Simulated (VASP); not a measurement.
# LiF (I4/mmm) in VASP: a series of runs

Runs on LiF. Level: LDA. Tasks: single point.

Everything below comes from runs of VASP 6.6.1. Logs are shortened: lines on timing, memory, paths and dates and some standing lists are left out, and cuts for length are marked.

### Step 1. The cell of the first run

The structure is tetragonal, space group I4/mmm (No. 139). The conventional cell has a = 2.942 Å, b = 2.942 Å, c = 3.716 Å, α = 90.00°, β = 90.00°, γ = 90.00°. Within 2.5 Å of Li (site symmetry 4/mmm) lie 6 F at 1.86 to 2.08 Å. Within 2.5 Å of F (site symmetry 4/mmm) lie 6 Li at 1.86 to 2.08 Å.

### Step 2. Single point, LDA

The input, INCAR:

```
SYSTEM = LiF
  ALGO = Normal
  EDIFF = 1E-6
  ENCUT = 750
  GGA_COMPAT = .False.
  ISIF = 2
  ISMEAR = 0
  LASPH = .True.
  LCHARG = .True.
  LELF = .True.
  LREAL = .False.
  LVHAR = .True.
  LWAVE = .False.
  NBANDS = 18
  NELM = 120
  PREC = Accurate
  SIGMA = 0.1
```

The input, KPOINTS:

```
k-points
0
Gamma
  6 6 6
  0 0 0
```

The input, POSCAR:

```
LiF
1.0
    2.9420219319      0.0000000000      0.0000000000
    0.0000000000      2.9420219319      0.0000000000
    0.0000000000      0.0000000000      3.7159492538
Li F
2 2
Direct
    0.0000000000      0.0000000000      0.0000000000
    0.5000000000      0.5000000000      0.5000000000
    0.5000000000      0.5000000000      0.0000000000
    0.0000000000      0.0000000000      0.5000000000
```

Potentials or basis: VASP PAW LDA potentials, release 64 (Li_sv, F).

Command:

```console
> cat potpaw_LDA.64/Li_sv/POTCAR potpaw_LDA.64/F/POTCAR > POTCAR
> mpirun -np 1 vasp_std > vasp.out
```

OUTCAR:

```text
SYSTEM = LiF
   EDIFF = 1E-6
   ENCUT = 750
   ISIF = 2
   ISMEAR = 0
   LASPH = .True.
   LREAL = .False.
   NELM = 120
   PREC = Accurate

 ion  position               nearest neighbor table
   1  0.000  0.000  0.000-   4 1.86   4 1.86   3 2.08   3 2.08   3 2.08   3 2.08
   2  0.500  0.500  0.500-   3 1.86   3 1.86   4 2.08   4 2.08   4 2.08   4 2.08
   3  0.500  0.500  0.000-   2 1.86   2 1.86   1 2.08   1 2.08   1 2.08   1 2.08
   4  0.000  0.000  0.500-   1 1.86   1 1.86   2 2.08   2 2.08   2 2.08   2 2.08

  LATTYP: Found a simple tetragonal cell.
 ALAT       =     2.9420219319
 C/A-ratio  =     1.2630596711

  Lattice vectors:

 A1 = (   2.9420219319,   0.0000000000,   0.0000000000)
 A2 = (   0.0000000000,   2.9420219319,   0.0000000000)
 A3 = (   0.0000000000,   0.0000000000,   3.7159492538)

Analysis of symmetry for initial positions (statically):
=====================================================================
 Subroutine PRICEL returns following result:

  LATTYP: Found a body centered tetragonal cell.
 ALAT       =     2.9420219319
 C/A-ratio  =     1.2630596711

  Lattice vectors:

 A1 = (  -1.4710109660,  -1.4710109659,  -1.8579746269)
 A2 = (   1.4710109660,   1.4710109659,  -1.8579746269)
 A3 = (   1.4710109660,  -1.4710109660,   1.8579746269)

   2 primitive cells build up your supercell.

 Routine SETGRP: Setting up the symmetry group for a
 simple tetragonal supercell.

 Subroutine GETGRP returns: Found 16 space group operations
 (whereof 16 operations were pure point group operations)
 out of a pool of 16 trial point group operations.

The static configuration has the point symmetry D_4h.

Analysis of symmetry for dynamics (positions and initial velocities):
=====================================================================
 Subroutine PRICEL returns following result:

  LATTYP: Found a body centered tetragonal cell.
 ALAT       =     2.9420219319
 C/A-ratio  =     1.2630596711

  Lattice vectors:

 A1 = (  -1.4710109660,  -1.4710109659,  -1.8579746269)
 A2 = (   1.4710109660,   1.4710109659,  -1.8579746269)
 A3 = (   1.4710109660,  -1.4710109660,   1.8579746269)

   2 primitive cells build up your supercell.

 Routine SETGRP: Setting up the symmetry group for a
 simple tetragonal supercell.

 Subroutine GETGRP returns: Found 16 space group operations
 (whereof 16 operations were pure point group operations)
[... 95 lines left out ...]
   ICHARG =      2    charge: 1-file 2-atom 10-const
   ISPIN  =      1    spin polarized calculation?
   LNONCOLLINEAR =      F non collinear calculations
   LSORBIT =      F    spin-orbit coupling
   LASPH  =      T    aspherical Exc in radial PAW
   ENCUT  =  750.0 eV  55.12 Ry    7.42 a.u.   6.57  6.57  8.30*2*pi/ulx,y,z
   NELM   =    120;   NELMIN=  2; NELMDL= -5     # of ELM steps
   EDIFF  = 0.1E-05   stopping-criterion for ELM
   LREAL  =      F    real-space projection
   EDIFFG = 0.1E-04   stopping-criterion for IOM
   NSW    =      0    number of steps for IOM
   IBRION =     -1    ionic relax: 0-MD 1-quasi-New 2-CG
   NFREE  =      0    steps in history (QN), initial steepest desc. (CG)
   ISIF   =      2    stress and relaxation
   ISYM   =      2    0-nonsym 1-usesym 2-fastsym
   POTIM  = 0.5000    time-step for ionic-motion
   TEBEG  =    0.0;   TEEND  =   0.0 temperature during run
   PSTRESS=    0.0 pullay stress
   NELECT =      20.0000    total number of electrons
   NUPDOWN=      -1.0000    fix difference up-down
   EMIN   =  10.00;   EMAX   =-10.00  energy-range for DOS
   EFERMI =   0.00;   METHOD = LEGACY
   ISMEAR =     0;   SIGMA  =   0.10  broadening in eV -4-tet -1-fermi 0-gaus
   EFERMI_NEDOS =   21; number of points for ismear=-14 and -15
   IALGO  =     38    algorithm
   IMIX   =      4    mixing-type and parameters
     AMIX     =   0.40;   BMIX     =  1.00
     AMIX_MAG =   1.60;   BMIX_MAG =  1.00
  volume/ion in A,a.u.               =       8.04        54.26
  Fermi-wavevector in a.u.,A,eV,Ry     =   1.397326  2.640563 26.565634  1.952519
  Thomas-Fermi vector in A             =   2.520593
   LORBIT       =      0    0 simple, 1 ext, 2 COOP (PROOUT), +10 PAW based schemes
   GGA     = CA    functional components
   LHFCALC =     F    Hartree Fock is set to
   AEXX    =    0.0000 exact exchange contribution
   IVDW    =     0    specifies the selected vdW correction
   LEPSILON=     F    determine dielectric tensor
   LRPA    =     F    only Hartree local field effects (RPA)
 non-spin polarized calculation
 Gauss-broadening in eV      SIGMA  =   0.10
  energy-cutoff  :      750.00
  volume of cell :       32.16
 maximum number of plane-waves:      1532
 NGX is ok and might be reduce to    28

 number of electron      19.9999993 magnetization

 Free energy of the ion-electron system (eV)
  ---------------------------------------------------
  ext. energy  EPLUGINS =         0.00000000
  ---------------------------------------------------
  free energy    TOTEN  =       -20.90291034 eV

  energy without entropy =      -20.90291034  energy(sigma->0) =      -20.90291034

 E-fermi :  -0.6332     XC(G=0): -10.7305

 val. band max:       -1.1352312972   @ k =   0.0000   0.0000   0.0000
 cond. band min:       7.6762610508   @ k =   0.0000   0.0000   0.0000
 fundamental gap:      8.8114923479
 Fermi energy:        -0.6331916329

 k-point     1 :       0.0000    0.0000    0.0000
  band No.  band energies     occupation
      1     -40.8863      2.00000
      2     -40.7748      2.00000
      3     -20.8340      2.00000
      4     -19.9913      2.00000
      5      -4.3348      2.00000
      6      -2.5255      2.00000
[... 481 lines left out ...]
      5      -3.7430      2.00000
      6      -3.7430      2.00000
[... 10 lines left out ...]
     17      18.6269      0.00000
     18      18.6269      0.00000

 [... further k-points ...]
[... 5 lines left out ...]
  --------------------------------------------------------------------------------------
  -------------------------------------------------------------------------------------
  Total       -1.4978628     -1.4978628      0.5307066      0.0000000      0.0000000      0.0000000
  in kB      -74.6141195    -74.6141195     26.4364694      0.0000000      0.0000000      0.0000000
  external PRESSURE =     -40.9305899 kB  Pullay stress =       0.0000000 kB

 VOLUME and BASIS-vectors are now :
 -----------------------------------------------------------------------------
  energy-cutoff  :      750.00
  volume of cell :       32.16
      direct lattice vectors                 reciprocal lattice vectors
     2.942021932  0.000000000  0.000000000     0.339902293  0.000000000  0.000000000
     0.000000000  2.942021932  0.000000000     0.000000000  0.339902293  0.000000000
     0.000000000  0.000000000  3.715949254     0.000000000  0.000000000  0.269110241

 POSITION                                       TOTAL-FORCE (eV/Angst)
 -----------------------------------------------------------------------------------
      0.00000      0.00000      0.00000        -0.000000     -0.000000      0.000000
      1.47101      1.47101      1.85797        -0.000000     -0.000000     -0.000000
      1.47101      1.47101      0.00000         0.000000      0.000000      0.000000
      0.00000      0.00000      1.85797        -0.000000     -0.000000      0.000000
 -----------------------------------------------------------------------------------
    total drift:                                0.000000      0.000000      0.000000

  FREE ENERGIE OF THE ION-ELECTRON SYSTEM (eV)
  ---------------------------------------------------
  free  energy   TOTEN  =       -20.9029103372 eV

  energy  without entropy=      -20.9029103372  energy(sigma->0) =      -20.90291034
```

stdout:

```text
POSCAR found type information on POSCAR LiF
 POSCAR found :  2 types and       4 ions
 scaLAPACK will be used
 LDA part: xc-table for (Slater(with rela. corr.)+CA(PZ))
 , standard interpolation
 POSCAR, INCAR and KPOINTS ok, starting setup
 FFT: planning ... GRIDC
 FFT: planning ... GRID_SOFT
 FFT: planning ... GRID
 WAVECAR not read
 entering main loop
```

Run time: 16 s. Hardware: 1 thread of Intel Xeon Platinum 8488C (Sapphire Rapids), shared host; peak memory 0.16 GiB.

Results:

```
Free energy            : -20.9029 eV
Pressure               : -4.1 GPa
Band gap on the k mesh : 8.81 eV
```

Levels at points of the mesh, in eV from the valence-band top:
```
           k point  band 7  band 8  band 9  band 10  band 11  band 12  band 13  band 14
(0.00, 0.00, 0.00)   -1.39   -0.36    0.00     0.00     8.81    15.05    16.00    17.53
(0.50, 0.00, 0.00)   -1.68   -1.68   -0.49    -0.49    11.53    11.53    16.80    16.80
(0.50, 0.50, 0.00)   -1.42   -1.42   -0.68    -0.68    13.85    13.85    16.70    16.70
(0.00, 0.00, 0.50)   -0.70   -0.70   -0.70    -0.70    11.51    11.51    17.75    17.75
(0.50, 0.00, 0.50)   -0.45   -0.45   -0.23    -0.23    10.38    10.38    16.41    16.41
(0.50, 0.50, 0.50)   -2.10   -2.10   -1.03    -1.03    14.15    14.15    14.15    14.15
```

Caveat: the stress differs along the axes, from -7 to 3 GPa.

### Step 3. Single point, LDA

The input, INCAR:

```
ALGO     = Normal         # electronic algorithm
EDIFF    = 1E-6           # SCF threshold, eV
ENCUT    = 750            # plane-wave cutoff, eV
GGA_COMPAT= F            
ISIF     = 2              # what is computed and relaxed
ISMEAR   = 0              # smearing method
LASPH    = T              # aspherical terms in the spheres
LCHARG   = F              # write CHGCAR
LREAL    = F              # projectors in reciprocal space
LWAVE    = F              # write WAVECAR
NBANDS   = 18             # bands
NELM     = 120            # most SCF steps
PREC     = Accurate       # precision mode
SIGMA    = 0.02           # smearing width, eV
```

The input, KPOINTS:

```
k-points
0
Gamma
  8 8 6
```

POSCAR is that of step 2.

Potentials or basis: VASP PAW LDA potentials, release 64 (Li_sv, F).

Command:

```console
> cat potpaw_LDA.64/Li_sv/POTCAR potpaw_LDA.64/F/POTCAR > POTCAR
> mpirun -np 1 vasp_std > vasp.out
```

OUTCAR:

```text
EDIFF = 1E-6
   ENCUT = 750
   ISIF = 2
   ISMEAR = 0
   LASPH = T
   LREAL = F
   NELM = 120
   PREC = Accurate

 ion  position               nearest neighbor table
   1  0.000  0.000  0.000-   4 1.86   4 1.86   3 2.08   3 2.08   3 2.08   3 2.08
   2  0.500  0.500  0.500-   3 1.86   3 1.86   4 2.08   4 2.08   4 2.08   4 2.08
   3  0.500  0.500  0.000-   2 1.86   2 1.86   1 2.08   1 2.08   1 2.08   1 2.08
   4  0.000  0.000  0.500-   1 1.86   1 1.86   2 2.08   2 2.08   2 2.08   2 2.08

  LATTYP: Found a simple tetragonal cell.
 ALAT       =     2.9420219319
 C/A-ratio  =     1.2630596711

  Lattice vectors:

 A1 = (   2.9420219319,   0.0000000000,   0.0000000000)
 A2 = (   0.0000000000,   2.9420219319,   0.0000000000)
 A3 = (   0.0000000000,   0.0000000000,   3.7159492538)

Analysis of symmetry for initial positions (statically):
=====================================================================
 Subroutine PRICEL returns following result:

  LATTYP: Found a body centered tetragonal cell.
 ALAT       =     2.9420219319
 C/A-ratio  =     1.2630596711

  Lattice vectors:

 A1 = (  -1.4710109660,  -1.4710109659,  -1.8579746269)
 A2 = (   1.4710109660,   1.4710109659,  -1.8579746269)
 A3 = (   1.4710109660,  -1.4710109660,   1.8579746269)

   2 primitive cells build up your supercell.

 Routine SETGRP: Setting up the symmetry group for a
 simple tetragonal supercell.

 Subroutine GETGRP returns: Found 16 space group operations
 (whereof 16 operations were pure point group operations)
 out of a pool of 16 trial point group operations.

The static configuration has the point symmetry D_4h.

Analysis of symmetry for dynamics (positions and initial velocities):
=====================================================================
 Subroutine PRICEL returns following result:

  LATTYP: Found a body centered tetragonal cell.
[... 131 lines left out ...]
   EMIN   =  10.00;   EMAX   =-10.00  energy-range for DOS
   EFERMI =   0.00;   METHOD = LEGACY
   ISMEAR =     0;   SIGMA  =   0.02  broadening in eV -4-tet -1-fermi 0-gaus
   EFERMI_NEDOS =   21; number of points for ismear=-14 and -15
   IALGO  =     38    algorithm
   IMIX   =      4    mixing-type and parameters
     AMIX     =   0.40;   BMIX     =  1.00
     AMIX_MAG =   1.60;   BMIX_MAG =  1.00
  volume/ion in A,a.u.               =       8.04        54.26
  Fermi-wavevector in a.u.,A,eV,Ry     =   1.397326  2.640563 26.565634  1.952519
  Thomas-Fermi vector in A             =   2.520593
   LORBIT       =      0    0 simple, 1 ext, 2 COOP (PROOUT), +10 PAW based schemes
   GGA     = CA    functional components
   LHFCALC =     F    Hartree Fock is set to
   AEXX    =    0.0000 exact exchange contribution
   IVDW    =     0    specifies the selected vdW correction
   LEPSILON=     F    determine dielectric tensor
   LRPA    =     F    only Hartree local field effects (RPA)
 non-spin polarized calculation
 Gauss-broadening in eV      SIGMA  =   0.02
  energy-cutoff  :      750.00
  volume of cell :       32.16
 maximum number of plane-waves:      1532
 NGX is ok and might be reduce to    28

 number of electron      19.9999993 magnetization

 Free energy of the ion-electron system (eV)
  ---------------------------------------------------
  ext. energy  EPLUGINS =         0.00000000
  ---------------------------------------------------
  free energy    TOTEN  =       -20.90295448 eV

  energy without entropy =      -20.90295448  energy(sigma->0) =      -20.90295448

 E-fermi :  -0.8626     XC(G=0): -10.7305

 val. band max:       -1.1352519576   @ k =   0.0000   0.0000   0.0000
 cond. band min:       7.6762532833   @ k =   0.0000   0.0000   0.0000
 fundamental gap:      8.8115052408
 Fermi energy:        -0.8625820999

 k-point     1 :       0.0000    0.0000    0.0000
  band No.  band energies     occupation
      1     -40.8863      2.00000
      2     -40.7748      2.00000
      3     -20.8340      2.00000
      4     -19.9913      2.00000
      5      -4.3348      2.00000
      6      -2.5255      2.00000
[... 481 lines left out ...]
      5      -3.5122      2.00000
      6      -3.5122      2.00000
[... 10 lines left out ...]
     17      18.5900      0.00000
     18      18.5900      0.00000

 [... further k-points ...]
[... 5 lines left out ...]
  --------------------------------------------------------------------------------------
  -------------------------------------------------------------------------------------
  Total       -1.4976538     -1.4976538      0.5306645      0.0000000      0.0000000      0.0000000
  in kB      -74.6037087    -74.6037087     26.4343757      0.0000000      0.0000000      0.0000000
  external PRESSURE =     -40.9243472 kB  Pullay stress =       0.0000000 kB

 VOLUME and BASIS-vectors are now :
 -----------------------------------------------------------------------------
  energy-cutoff  :      750.00
  volume of cell :       32.16
      direct lattice vectors                 reciprocal lattice vectors
     2.942021932  0.000000000  0.000000000     0.339902293  0.000000000  0.000000000
     0.000000000  2.942021932  0.000000000     0.000000000  0.339902293  0.000000000
     0.000000000  0.000000000  3.715949254     0.000000000  0.000000000  0.269110241

 POSITION                                       TOTAL-FORCE (eV/Angst)
 -----------------------------------------------------------------------------------
      0.00000      0.00000      0.00000        -0.000000     -0.000000     -0.000000
      1.47101      1.47101      1.85797        -0.000000     -0.000000      0.000000
      1.47101      1.47101      0.00000         0.000000      0.000000     -0.000000
      0.00000      0.00000      1.85797        -0.000000     -0.000000     -0.000000
 -----------------------------------------------------------------------------------
    total drift:                                0.000000      0.000000      0.000000

  FREE ENERGIE OF THE ION-ELECTRON SYSTEM (eV)
  ---------------------------------------------------
  free  energy   TOTEN  =       -20.9029544805 eV

  energy  without entropy=      -20.9029544805  energy(sigma->0) =      -20.90295448
```

OSZICAR:

```text
N       E                     dE             d eps       ncg     rms          rms(c)
DAV:   1     0.128575894420E+03    0.12858E+03   -0.13021E+04  2168   0.152E+03
DAV:   2    -0.135730116852E+02   -0.14215E+03   -0.13919E+03  2668   0.331E+02
DAV:   3    -0.217115025416E+02   -0.81385E+01   -0.80728E+01  3428   0.627E+01
DAV:   4    -0.219221342605E+02   -0.21063E+00   -0.20987E+00  2762   0.983E+00
DAV:   5    -0.219256676410E+02   -0.35334E-02   -0.35331E-02  2618   0.104E+00    0.607E+00
DAV:   6    -0.209348737888E+02    0.99079E+00   -0.23347E+00  2288   0.125E+01    0.191E+00
DAV:   7    -0.209151611753E+02    0.19713E-01   -0.68096E-02  2782   0.199E+00    0.119E+00
DAV:   8    -0.209032998665E+02    0.11861E-01   -0.28025E-02  3220   0.167E+00    0.233E-01
DAV:   9    -0.209029074506E+02    0.39242E-03   -0.34097E-03  2458   0.541E-01    0.688E-02
DAV:  10    -0.209029723216E+02   -0.64871E-04   -0.16294E-04  3014   0.112E-01    0.432E-02
DAV:  11    -0.209029543685E+02    0.17953E-04   -0.35926E-05  2400   0.610E-02    0.252E-03
DAV:  12    -0.209029544805E+02   -0.11201E-06   -0.26468E-06  2782   0.106E-02
   1 F= -.20902954E+02 E0= -.20902954E+02  d E =-.111151E-84
```

Run time: 23 s. Hardware: 1 thread of Intel Xeon Platinum 8488C (Sapphire Rapids), shared host; peak memory 0.17 GiB.

What came out:

```
Free energy            : -20.9030 eV
Pressure               : -4.1 GPa
Band gap on the k mesh : 8.81 eV
```

Caveat: the stress differs along the axes, from -7 to 3 GPa.

### Step 4. Single point, LDA

This run uses another cell than the first one, of 8.16 Å³/atom.

The input, INCAR:

```
  ALGO = Normal
  EDIFF = 1E-6
  ENCUT = 750
  GGA = CA
  GGA_COMPAT = F
  ISIF = 2
  ISMEAR = 0
  LASPH = T
  LCHARG = T
  LELF = T
  LREAL = F
  LVHAR = T
  LWAVE = F
  NBANDS = 18
  NELM = 120
  PREC = Accurate
  SIGMA = 0.02
```

KPOINTS is that of step 3.

Edit POSCAR of step 3 so:

```diff
@@ -4,3 +4,3 @@
     0.0000000000      2.9420219319      0.0000000000
-    0.0000000000      0.0000000000      3.7159492538
+    0.0000000000      0.0000000000      3.7689137150
 Li F
```

Command:

```console
> cat potpaw_LDA.64/Li_sv/POTCAR potpaw_LDA.64/F/POTCAR > POTCAR
> mpirun -np 1 vasp_std > vasp.out
```

It took 24 s on 1 thread of Intel Xeon Platinum 8488C (Sapphire Rapids), shared host; peak memory 0.17 GiB.

The run converged. Its results:

```
Free energy            : -20.9078 eV
Pressure               : -5.5 GPa
Band gap on the k mesh : 8.71 eV
```

Stress tensor (GPa, compression positive):
```
-8.05  0.00  0.00
 0.00 -8.05  0.00
 0.00  0.00 -0.31
```

Levels at points of the mesh, in eV from the valence-band top:
| k point | band 6 | band 7 | band 8 | band 9 | band 10 | band 11 | band 12 | band 13 | band 14 | band 15 |
| --- | --- | --- | --- | --- | --- | --- | --- | --- | --- | --- |
| (0.00, 0.00, 0.00) | -1.32 | -1.32 | -0.31 | 0.00 | 0.00 | 8.71 | 15.12 | 15.66 | 17.32 | 18.86 |
| (0.50, 0.00, 0.00) | -1.90 | -1.62 | -1.62 | -0.45 | -0.45 | 11.46 | 11.46 | 16.50 | 16.50 | 18.33 |
| (0.50, 0.50, 0.00) | -3.24 | -1.35 | -1.35 | -0.71 | -0.71 | 13.81 | 13.81 | 16.54 | 16.54 | 17.02 |
| (0.00, 0.00, 0.50) | -1.48 | -0.67 | -0.67 | -0.67 | -0.67 | 11.35 | 11.35 | 17.74 | 17.74 | 19.12 |
| (0.50, 0.00, 0.50) | -2.65 | -0.41 | -0.41 | -0.23 | -0.23 | 10.31 | 10.31 | 16.27 | 16.27 | 17.53 |
| (0.50, 0.50, 0.50) | -2.07 | -2.07 | -2.07 | -1.00 | -1.00 | 14.12 | 14.12 | 14.12 | 14.12 | 17.80 |

Caveat: the stress differs along the axes, from -8 to -0 GPa.

### Step 5. Overview

| cell | k mesh | smearing | gap on the mesh (eV) | pressure (GPa) |
| --- | --- | --- | --- | --- |
| a = 2.942, b = 2.942, c = 3.716 Å, 4 atoms | 6 × 6 × 6 | gaussian 0.1 eV | 8.81 | -4.1 |
| a = 2.942, b = 2.942, c = 3.716 Å, 4 atoms | 8 × 8 × 6 | gaussian 0.02 eV | 8.81 | -4.1 |
| a = 2.942, b = 2.942, c = 3.769 Å, 4 atoms | 8 × 8 × 6 | gaussian 0.02 eV | 8.71 | -5.5 |

Alike in all rows: task single point; level LDA; potentials or basis VASP PAW LDA potentials, release 64 (Li_sv, F); no spin polarisation; cutoff (eV) 750.

Caveats: the stress differs along the axes, from -7 to 3 GPa (at least some runs); the stress differs along the axes, from -8 to -0 GPa (at least some runs).

Total energies depend on the potentials used, so only differences within one code and one set of settings carry meaning.
